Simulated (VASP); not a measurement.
# CaZn3 (Fm-3m) in VASP: notebook

CaZn3 is run at these levels: LDA; tasks: single point, relaxation of cell and atoms.

All numbers are computed with VASP 6.6.1; they aren't measurements. Logs are shortened: lines on timing, memory, paths and dates and some standing lists are left out, and cuts for length are marked.

### Step 1. The cell of the first run

Symmetry: Fm-3m, No. 225, cubic system. Conventional cell: a = 5.824 Å, b = 5.824 Å, c = 5.824 Å, α = 90.00°, β = 90.00°, γ = 90.00°. Within 3.3 Å of Ca (site symmetry m-3m) lie 14 Zn at 2.52 to 2.91 Å. Within 3.3 Å of Zn (site symmetry m-3m) lie 8 Zn at 2.52 Å and 6 Ca at 2.91 Å. Within 3.3 Å of Zn (site symmetry -43m) lie 4 Ca at 2.52 Å and 10 Zn at 2.52 to 2.91 Å.

### Step 2. Single point, LDA

Contents of INCAR:

```
PREC = Accurate ; ENCUT = 500
EDIFF = 1E-6 ; ISMEAR = 1
SIGMA = 0.1 ; LREAL = F
LASPH = T ; NELM = 120
ALGO = Normal ; ISIF = 2
LWAVE = F ; LCHARG = T
GGA = CA ; LELF = T
LVHAR = T ; NBANDS = 31
GGA_COMPAT = F
```

Contents of KPOINTS:

```
Automatic mesh
0
Gamma
  6 6 6
```

Contents of POSCAR:

```
CaZn3
1.0
    0.0000000000      2.9118415899      2.9118415899
    2.9118415899      0.0000000000      2.9118415899
    2.9118415899      2.9118415899      0.0000000000
Ca Zn
1 3
Direct
    0.5000000000      0.5000000000      0.5000000000
    0.0000000000      0.0000000000      0.0000000000
    0.2500000000      0.2500000000      0.2500000000
    0.7500000000      0.7500000000      0.7500000000
```

Potentials or basis: VASP PAW LDA potentials, release 64 (Ca_sv, Zn).

Run with:

```sh
> cat potpaw_LDA.64/Ca_sv/POTCAR potpaw_LDA.64/Zn/POTCAR > POTCAR
> mpirun -np 1 vasp_std > vasp.out
```

OUTCAR:

```text
PREC = Accurate
   ENCUT = 500
   EDIFF = 1E-6
   ISMEAR = 1
   LREAL = F
   LASPH = T
   NELM = 120
   ISIF = 2
   GGA = CA

 ion  position               nearest neighbor table
   1  0.500  0.500  0.500-   3 2.52   3 2.52   3 2.52   3 2.52   4 2.52   4 2.52   4 2.52   4 2.52
                             2 2.91   2 2.91   2 2.91   2 2.91   2 2.91   2 2.91
   2  0.000  0.000  0.000-   4 2.52   4 2.52   4 2.52   3 2.52   4 2.52   3 2.52   3 2.52   3 2.52
                             1 2.91   1 2.91   1 2.91   1 2.91   1 2.91   1 2.91
   3  0.250  0.250  0.250-   2 2.52   2 2.52   2 2.52   1 2.52   2 2.52   1 2.52   1 2.52   1 2.52
                             4 2.91   4 2.91   4 2.91   4 2.91   4 2.91   4 2.91
   4  0.750  0.750  0.750-   1 2.52   1 2.52   1 2.52   1 2.52   2 2.52   2 2.52   2 2.52   2 2.52
                             3 2.91   3 2.91   3 2.91   3 2.91   3 2.91   3 2.91

  LATTYP: Found a face centered cubic cell.
 ALAT       =     5.8236831798

  Lattice vectors:

 A1 = (   0.0000000000,   2.9118415899,   2.9118415899)
 A2 = (   2.9118415899,   0.0000000000,   2.9118415899)
 A3 = (   2.9118415899,   2.9118415899,   0.0000000000)

Analysis of symmetry for initial positions (statically):
=====================================================================
 Subroutine PRICEL returns:
 Original cell was already a primitive cell.

 Routine SETGRP: Setting up the symmetry group for a
 face centered cubic supercell.

 Subroutine GETGRP returns: Found 48 space group operations
 (whereof 48 operations were pure point group operations)
 out of a pool of 48 trial point group operations.

The static configuration has the point symmetry O_h .

Analysis of symmetry for dynamics (positions and initial velocities):
=====================================================================
 Subroutine PRICEL returns:
 Original cell was already a primitive cell.

 Routine SETGRP: Setting up the symmetry group for a
 face centered cubic supercell.

 Subroutine GETGRP returns: Found 48 space group operations
 (whereof 48 operations were pure point group operations)
 out of a pool of 48 trial point group operations.

The dynamic configuration has the point symmetry O_h .

 Subroutine INISYM returns: Found 48 space group operations
 (whereof 48 operations are pure point group operations),
 and found     1 'primitive' translations

----------------------------------------------------------------------------------------

                                     Primitive cell

  volume of cell :      49.3780

  direct lattice vectors                    reciprocal lattice vectors
     0.000000000  2.911841590  2.911841590    -0.171712638  0.171712638  0.171712638
     2.911841590  0.000000000  2.911841590     0.171712638 -0.171712638  0.171712638
     2.911841590  2.911841590  0.000000000     0.171712638  0.171712638 -0.171712638

  length of vectors
     4.117965868  4.117965868  4.117965868     0.297415013  0.297415013  0.297415013

  position of ions in fractional coordinates (direct lattice)
     0.500000000  0.500000000  0.500000000
     0.000000000  0.000000000  0.000000000
     0.250000000  0.250000000  0.250000000
     0.750000000  0.750000000  0.750000000

  ion indices of the primitive-cell ions
   primitive index   ion index
                 1           1
                 2           2
                 3           3
                 4           4

----------------------------------------------------------------------------------------

 KPOINTS: Automatic mesh

Automatic generation of k-mesh.
 Grid dimensions read from file:
 generate k-points for:    6    6    6

 Generating k-lattice:

  Cartesian coordinates                     Fractional coordinates (reciprocal lattice)
    -0.028618773  0.028618773  0.028618773     0.166666667  0.000000000  0.000000000
     0.028618773 -0.028618773  0.028618773     0.000000000  0.166666667  0.000000000
     0.028618773  0.028618773 -0.028618773     0.000000000  0.000000000  0.166666667

  Length of vectors
     0.049569169  0.049569169  0.049569169

  Shift w.r.t. Gamma in fractional coordinates (k-lattice)
     0.000000000  0.000000000  0.000000000

 Subroutine IBZKPT returns following result:
 ===========================================

 Found     16 irreducible k-points:

 Following reciprocal coordinates:
            Coordinates               Weight
  0.000000  0.000000  0.000000      1.000000
  0.166667  0.000000  0.000000      8.000000
  0.333333  0.000000  0.000000      8.000000
  0.500000  0.000000  0.000000      4.000000
  0.166667  0.166667  0.000000      6.000000
  0.333333  0.166667  0.000000     24.000000
[... 8 lines left out ...]
 -0.333333  0.333333  0.166667     24.000000
 -0.333333  0.500000  0.166667     12.000000
   k-points           NKPTS =     16   k-points in BZ     NKDIM =     16   number of bands    NBANDS=     31
   number of dos      NEDOS =    301   number of ions     NIONS =      4
   total plane-waves  NPLWV =  27000
   dimension x,y,z NGX =    30 NGY =   30 NGZ =   30
   dimension x,y,z NGXF=    60 NGYF=   60 NGZF=   60
   ions per type =               1   3
   NGX,Y,Z   is equivalent  to a cutoff of  12.11, 12.11, 12.11 a.u.
   NGXF,Y,Z  is equivalent  to a cutoff of  24.22, 24.22, 24.22 a.u.
 SYSTEM =  unknown system
   PREC   = accura    normal or accurate (medium, high low for compatibility)
   ISTART =      0    job   : 0-new  1-cont  2-samecut
   ICHARG =      2    charge: 1-file 2-atom 10-const
   ISPIN  =      1    spin polarized calculation?
   LNONCOLLINEAR =      F non collinear calculations
   LSORBIT =      F    spin-orbit coupling
   LASPH  =      T    aspherical Exc in radial PAW
   ENCUT  =  500.0 eV  36.75 Ry    6.06 a.u.   7.51  7.51  7.51*2*pi/ulx,y,z
   NELM   =    120;   NELMIN=  2; NELMDL= -5     # of ELM steps
   EDIFF  = 0.1E-05   stopping-criterion for ELM
   LREAL  =      F    real-space projection
   EDIFFG = 0.1E-04   stopping-criterion for IOM
   NSW    =      0    number of steps for IOM
   IBRION =     -1    ionic relax: 0-MD 1-quasi-New 2-CG
   NFREE  =      0    steps in history (QN), initial steepest desc. (CG)
   ISIF   =      2    stress and relaxation
   ISYM   =      2    0-nonsym 1-usesym 2-fastsym
   POTIM  = 0.5000    time-step for ionic-motion
   TEBEG  =    0.0;   TEEND  =   0.0 temperature during run
   PSTRESS=    0.0 pullay stress
   NELECT =      46.0000    total number of electrons
   NUPDOWN=      -1.0000    fix difference up-down
   EMIN   =  10.00;   EMAX   =-10.00  energy-range for DOS
   EFERMI =   0.00;   METHOD = LEGACY
   ISMEAR =     1;   SIGMA  =   0.10  broadening in eV -4-tet -1-fermi 0-gaus
   EFERMI_NEDOS =   21; number of points for ismear=-14 and -15
   IALGO  =     38    algorithm
   IMIX   =      4    mixing-type and parameters
     AMIX     =   0.40;   BMIX     =  1.00
     AMIX_MAG =   1.60;   BMIX_MAG =  1.00
  volume/ion in A,a.u.               =      12.34        83.30
  Fermi-wavevector in a.u.,A,eV,Ry     =   1.598882  3.021449 34.782248  2.556423
  Thomas-Fermi vector in A             =   2.696262
   LORBIT       =      0    0 simple, 1 ext, 2 COOP (PROOUT), +10 PAW based schemes
   GGA     = CA    functional components
   LHFCALC =     F    Hartree Fock is set to
   AEXX    =    0.0000 exact exchange contribution
   IVDW    =     0    specifies the selected vdW correction
   LEPSILON=     F    determine dielectric tensor
   LRPA    =     F    only Hartree local field effects (RPA)
 non-spin polarized calculation
 Methfessel and Paxton  Order N= 1 SIGMA  =   0.10
  energy-cutoff  :      500.00
  volume of cell :       49.38
 maximum number of plane-waves:      1272
   NGX = 15   NGY = 15   NGZ = 15

 number of electron      45.9999973 magnetization

 Free energy of the ion-electron system (eV)
  ---------------------------------------------------
  ext. energy  EPLUGINS =         0.00000000
  ---------------------------------------------------
  free energy    TOTEN  =        -6.81445202 eV

  energy without entropy =       -6.81512652  energy(sigma->0) =       -6.81467685

 E-fermi :   5.0874     XC(G=0): -13.0925

 val. band max:        5.0361352572   @ k =   0.5000   0.3333   0.0000
 cond. band min:       5.1669726789   @ k =   0.1667   0.0000   0.0000
 fundamental gap:      0.1308374216
 Fermi energy:         5.0873999131

 k-point     1 :       0.0000    0.0000    0.0000
  band No.  band energies     occupation
      1     -33.6398      2.00000
      2     -15.2641      2.00000
      3     -15.2641      2.00000
      4     -15.2641      2.00000
      5      -4.9587      2.00000
      6      -3.4690      2.00000
[... 23 lines left out ...]
     30      12.4940      0.00000
     31      15.0694      0.00000

 k-point     2 :       0.1667    0.0000    0.0000
  band No.  band energies     occupation
      1     -33.6357      2.00000
      2     -15.3219      2.00000
      3     -15.2698      2.00000
      4     -15.2698      2.00000
      5      -4.5046      2.00000
      6      -3.3677      2.00000
[... 23 lines left out ...]
     30      12.5573      0.00000
     31      13.7908      0.00000

 k-point     3 :       0.3333    0.0000    0.0000
  band No.  band energies     occupation
      1     -33.6274      2.00000
      2     -15.4313      2.00000
      3     -15.2813      2.00000
      4     -15.2813      2.00000
      5      -3.4795      2.00000
      6      -3.1338      2.00000
[... 23 lines left out ...]
     30      13.5509      0.00000
     31      13.6336      0.00000

 k-point     4 :       0.5000    0.0000    0.0000
  band No.  band energies     occupation
      1     -33.6232      2.00000
      2     -15.4832      2.00000
      3     -15.2870      2.00000
      4     -15.2870      2.00000
      5      -3.1634      2.00000
      6      -3.0681      2.00000
[... 23 lines left out ...]
     30      14.7470      0.00000
     31      14.7470      0.00000

 k-point     5 :       0.1667    0.1667    0.0000
  band No.  band energies     occupation
      1     -33.6343      2.00000
      2     -15.3270      2.00000
      3     -15.2775      2.00000
      4     -15.2775      2.00000
      5      -4.3563      2.00000
      6      -3.3694      2.00000
[... 23 lines left out ...]
     30      13.0110      0.00000
     31      13.1454      0.00000
[... 270 lines left out ...]
     30      15.2586      0.00000
     31      17.9262      0.00000

 k-point    14 :       0.5000    0.3333    0.1667
  band No.  band energies     occupation
      1     -33.6221      2.00000
      2     -15.4271      2.00000
      3     -15.3365      2.00000
      4     -15.3002      2.00000
      5      -3.3268      2.00000
      6      -3.2222      2.00000
[... 23 lines left out ...]
     30      12.8802      0.00000
     31      14.8639      0.00000

 k-point    15 :      -0.3333    0.3333    0.1667
  band No.  band energies     occupation
      1     -33.6194      2.00000
      2     -15.4238      2.00000
      3     -15.3681      2.00000
      4     -15.3093      2.00000
      5      -3.3153      2.00000
      6      -3.2331      2.00000
[... 23 lines left out ...]
     30      14.8427      0.00000
     31      14.9290      0.00000

 k-point    16 :      -0.3333    0.5000    0.1667
  band No.  band energies     occupation
      1     -33.6182      2.00000
      2     -15.4332      2.00000
      3     -15.3559      2.00000
      4     -15.3237      2.00000
      5      -3.3950      2.00000
      6      -3.3860      2.00000
[... 23 lines left out ...]
     30      14.8814      0.00000
     31      15.2542      0.00000

------------------------ aborting loop because EDIFF is reached ----------------------------------------

  FORCE on cell =-STRESS in cart. coord.  units (eV):
  Direction    XX          YY          ZZ          XY          YZ          ZX
  --------------------------------------------------------------------------------------
  -------------------------------------------------------------------------------------
  Total       12.7722485     12.7722485     12.7722485      0.0000000      0.0000000     -0.0000000
  in kB      414.4238218    414.4238218    414.4238218      0.0000000      0.0000000     -0.0000000
  external PRESSURE =     414.4238218 kB  Pullay stress =       0.0000000 kB

 VOLUME and BASIS-vectors are now :
 -----------------------------------------------------------------------------
  energy-cutoff  :      500.00
  volume of cell :       49.38
      direct lattice vectors                 reciprocal lattice vectors
     0.000000000  2.911841590  2.911841590    -0.171712638  0.171712638  0.171712638
     2.911841590  0.000000000  2.911841590     0.171712638 -0.171712638  0.171712638
     2.911841590  2.911841590  0.000000000     0.171712638  0.171712638 -0.171712638

 POSITION                                       TOTAL-FORCE (eV/Angst)
 -----------------------------------------------------------------------------------
      2.91184      2.91184      2.91184        -0.000000     -0.000000     -0.000000
      0.00000      0.00000      0.00000        -0.000000      0.000000     -0.000000
      1.45592      1.45592      1.45592         0.000000      0.000000      0.000000
      4.36776      4.36776      4.36776        -0.000000     -0.000000     -0.000000
 -----------------------------------------------------------------------------------
    total drift:                                0.000000     -0.000000     -0.000000

  FREE ENERGIE OF THE ION-ELECTRON SYSTEM (eV)
  ---------------------------------------------------
  free  energy   TOTEN  =        -6.8144520170 eV

  energy  without entropy=       -6.8151265211  energy(sigma->0) =       -6.81467685
```

It took 26 s on 1 thread of Intel Xeon (Emerald Rapids), shared host; peak memory 0.16 GiB.

What came out:

* Free energy: -6.8145 eV
* Pressure: 41.4 GPa
* Band gap on the k mesh: zero (bands 23 and 24 overlap by 1.92 eV)

Caveat: the cell stands under pressure.

### Step 3. Single point, LDA

This run uses another cell than the first one, of 16.60 Å³/atom.

Contents of INCAR:

```
ALGO = Normal
EDIFF = 1E-6
ENCUT = 500
GGA = CA
GGA_COMPAT = False
ISIF = 2
ISMEAR = 1
LASPH = True
LCHARG = True
LELF = True
LREAL = False
LVHAR = True
LWAVE = False
NBANDS = 31
NELM = 120
PREC = Accurate
SIGMA = 0.1
```

Contents of KPOINTS:

```
k-points
0
Gamma
  6 6 6
```

Contents of POSCAR:

```
CaZn3
1.0
    0.0000000000      3.2137381739      3.2137381739
    3.2137381739      0.0000000000      3.2137381739
    3.2137381739      3.2137381739      0.0000000000
Ca Zn
1 3
Direct
    0.5000000000      0.5000000000      0.5000000000
    0.0000000000      0.0000000000      0.0000000000
    0.2500000000      0.2500000000      0.2500000000
    0.7500000000      0.7500000000      0.7500000000
```

Potentials or basis: VASP PAW LDA potentials, release 64 (Ca_sv, Zn).

Run with:

```sh
> cat potpaw_LDA.64/Ca_sv/POTCAR potpaw_LDA.64/Zn/POTCAR > POTCAR
> mpirun -np 1 vasp_std > vasp.out
```

It took 36 s on 1 thread of Intel Xeon (Emerald Rapids), shared host; peak memory 0.18 GiB.

It converged, with:

```
Free energy            : -8.5207 eV
Pressure               : 0.5 GPa
Band gap on the k mesh : zero (bands 23 and 24 overlap by 1.88 eV)
```

Levels at points of the mesh, in eV from the Fermi level:
```tsv
k point	band 21	band 22	band 23	band 24	band 25	band 26
(0.00, 0.00, 0.00)	0.19	0.19	0.19	1.31	3.16	3.16
(0.50, 0.00, 0.00)	-5.51	-0.30	-0.30	1.15	2.61	3.21
(0.50, 0.50, 0.00)	-4.65	-2.35	-0.99	-0.99	2.41	3.71
```

### Step 4. Relaxation of cell and atoms, LDA, target pressure 10 GPa, at which the enthalpy is minimised

This run uses another cell than the first one, of 18.90 Å³/atom.

Contents of INCAR:

```
PREC = Accurate
ENCUT = 500
EDIFF = 1E-7
ISMEAR = 1
SIGMA = 0.1
LREAL = F
LASPH = T
NELM = 120
ALGO = Normal
ISIF = 3
LWAVE = F
LCHARG = F
IBRION = 2
NSW = 50
EDIFFG = -0.01
PSTRESS = 100.0
GGA_COMPAT = F
NELMIN = 4
```

Contents of KPOINTS:

```
Automatic mesh
0
Gamma
  6 6 6
```

Contents of POSCAR:

```
CaZn3
1.0
    0.0000000000      3.3561460000      3.3561460000
    3.3561460000      0.0000000000      3.3561460000
    3.3561460000      3.3561460000      0.0000000000
Ca Zn
1 3
Direct
    0.5000000000      0.5000000000      0.5000000000
    0.0000000000      0.0000000000      0.0000000000
    0.2500000000      0.2500000000      0.2500000000
    0.7500000000      0.7500000000      0.7500000000
```

Run with:

```sh
> cat potpaw_LDA.64/Ca_sv/POTCAR potpaw_LDA.64/Zn/POTCAR > POTCAR
> mpirun -np 1 vasp_std > vasp.out
```

Run time: 98 s. Hardware: 1 thread of Intel Xeon 8481C, shared host; peak memory 0.2 GiB.

The run converged. Its results:

- Free energy: -8.3210 eV
- Relaxed volume: 14.91 Å³/atom
- Relaxed cell: a = 4.385 Å, b = 4.385 Å, c = 4.385 Å, α = 60.00°, β = 60.00°, γ = 60.00°
- Space group after relaxing (to 0.1 Å): Fm-3m (No. 225)
- Energy change on relaxing (the run minimises the enthalpy): +1.1 meV/atom
- Ionic steps: 3
- Pressure after relaxing: 10.1 GPa
- Band gap on the k mesh: zero (bands 23 and 24 overlap by 1.92 eV)

The path:
```
step  energy change (eV)  largest force (eV/Å)  pressure (GPa)  volume (Å³)
   1              0.0000                0.0000           -6.35        75.61
   2              0.2749                0.0000           17.07        56.41
   3              0.0044                0.0000           10.05        59.64
```

Final structure:
```
Ca Zn
1.0
     0.00000    3.10100    3.10100
     3.10100    0.00000    3.10100
     3.10100    3.10100    0.00000
Ca Zn
1 3
Cartesian
  3.1010 3.1010 3.1010
  0.0000 0.0000 0.0000
  1.5505 1.5505 1.5505
  4.6515 4.6515 4.6515
```

Levels at points of the mesh, in eV from the Fermi level:
```
           k point  band 20  band 21  band 22  band 23  band 24  band 25  band 26  band 27
(0.00, 0.00, 0.00)    -6.91     0.19     0.19     0.19     1.98     3.46     3.46     3.46
(0.50, 0.00, 0.00)    -5.85    -5.52    -0.36    -0.36     1.73     3.01     3.68     3.68
(0.50, 0.50, 0.00)    -4.95    -4.62    -2.20    -0.95    -0.95     2.99     4.01     4.01
```

Caveat: the cell is relaxed towards a set pressure, so the run minimises the enthalpy, not the energy; the volume moved by over 15 % at a fixed basis, so the end points are rough.

### Step 5. Overview

| task | cell | gap on the mesh (eV) | pressure (GPa) |
| --- | --- | --- | --- |
| single point | a = 4.118 Å, angles 60.0°, 4 atoms | none | 41.4 |
| single point | a = 4.545 Å, angles 60.0°, 4 atoms | none | 0.5 |
| relaxation of cell and atoms | relaxed to 10 GPa from a = 4.746 Å, angles 60.0°, 4 atoms | none | 10.1 |

Alike in all rows: level LDA; potentials or basis VASP PAW LDA potentials, release 64 (Ca_sv, Zn); no spin polarisation; k mesh 6 × 6 × 6; cutoff (eV) 500; smearing methfessel-paxton 0.1 eV.

Caveats: the cell stands under pressure (at least some runs); the cell is relaxed towards a set pressure, so the run minimises the enthalpy, not the energy (at least some runs); the volume moved by over 15 % at a fixed basis, so the end points are rough (at least some runs).

Total energies depend on the potentials used, so only differences within one code and one set of settings carry meaning.

The gap in the log of VASP goes by the Fermi energy; the results here count the filled bands.